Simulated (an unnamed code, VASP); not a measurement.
## Co in VASP and in the unnamed code

```
Co
1.0
     2.49352    0.00000    0.00000
    -1.24676    2.15945    0.00000
     0.00000    0.00000    4.02778
Co
2
Cartesian
  0.0000 1.4396 1.0069
  1.2468 0.7198 3.0208
```

Alike in both runs: task single point; functional PBE; k mesh 14 × 14 × 8; occupations fermi-dirac, width 0.3 eV; collinear spin.

```csv
,VASP,unnamed code
version,VASP 6.6.1,unnamed code
potentials or method,"VASP PAW PBE potentials, release 64 (Co)","plane waves (420 eV) with PAW, scalar-relativistic"
plane-wave cutoff (eV),520,420
valence electrons in the cell,18,34
```

|  | VASP | unnamed code | unnamed code less VASP |
| --- | --- | --- | --- |
| pressure (GPa) | 0.4 | 1.0 | +0.54 |
| traceless stress, the component that is largest in VASP (GPa) | 0.71 | 0.77 | +0.067 |
| net moment per atom (μB) | 1.37 | 1.38 | +0.010 |
| size of the moment on the site where the two differ most (μB) | 1.38 | 1.44 | +0.053 |

Site moments also hang on the region over which each program counts them. VASP's potentials hold 18 valence electrons a cell and the unnamed code's 34, so a difference there can come from the potentials and not from the codes.

Time and hardware:

|  | VASP | unnamed code |
| --- | --- | --- |
| wall time | not given | 15 s |
| run on | 1 core | 1 thread |
| processor | Intel Xeon 6975P-C (Granite Rapids) | Intel Xeon Platinum 8259CL (Skylake/Cascade Lake) |
| launch command | `mpirun -np 1 vasp_std > vasp.out` | `dft run input.yaml --threads 1 --pin off --max-ram 3584MiB --backend cpu --events-out ev --progress --plain --runs-dir out` |

Each run was timed once on a host shared with other jobs, which can slow it. A time includes anything else that the run computed. The unnamed code was a development build. These times show the scale of the cost.
